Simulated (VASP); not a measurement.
Runs of VASP 6.6.1 on Cr. The structure is that of space group P6/mmm (No. 191), or close to it. The cells are those of the table. This isn't the form of Cr at room conditions, which is bcc.

```tsv
cell	k mesh	gap on the mesh (eV)	pressure (GPa)
a = 4.128, b = 4.128, c = 2.228 Å, angles 90.0, 90.0, 120.0°, 3 atoms	10 × 10 × 16	none	11.2
a = 4.294, b = 4.294, c = 2.318 Å, angles 90.0, 90.0, 120.0°, 3 atoms	10 × 10 × 16	none	(a)
a = 4.070, b = 4.070, c = 2.197 Å, angles 90.0, 90.0, 120.0°, 3 atoms	10 × 10 × 16	none	25.4
a = 4.185, b = 4.185, c = 2.259 Å, angles 90.0, 90.0, 120.0°, 3 atoms	10 × 10 × 16	none	-0.3
a = 4.010, b = 4.010, c = 2.165 Å, angles 90.0, 90.0, 120.0°, 3 atoms	10 × 10 × 16	none	42.9
a = 4.185, b = 4.185, c = 2.259 Å, angles 90.0, 90.0, 120.0°, 3 atoms	12 × 12 × 18	none	-0.3
a = 4.346, b = 4.346, c = 2.346 Å, angles 90.0, 90.0, 120.0°, 3 atoms	10 × 10 × 16	none	(b)
a = 4.240, b = 4.240, c = 2.289 Å, angles 90.0, 90.0, 120.0°, 3 atoms	10 × 10 × 16	none	-9.6
a = 4.185, b = 4.185, c = 2.259 Å, angles 90.0, 90.0, 120.0°, 3 atoms	9 × 9 × 13	none	-0.4
```

Alike in all rows: task single point; level PBEsol; potentials or basis VASP PAW PBE potentials, release 64 (Cr_pv); no spin polarisation; cutoff (eV) 520; smearing fermi-dirac 0.1 eV.

Estimate the missing entries.

(a) -17.2; (b) -23.3.

Caveats: the PAW data sets were made with another functional, which shifts forces and pressure a little; the run has no spin polarisation; the cell stands under pressure (at least some runs); the cell stands under tension (at least some runs).

A gap of «none» marks levels without a gap at the run's occupations.

Timing: 9 timed runs behind this (PBEsol single point; inputs of 3 atoms) needed 32 to 68 s of wall time each (median 47 s), on one MPI rank of AMD EPYC 9R45 (Zen 5). Launch command: `mpirun -np 1 vasp_std > vasp.out`. The hosts were shared, so the times are rough.
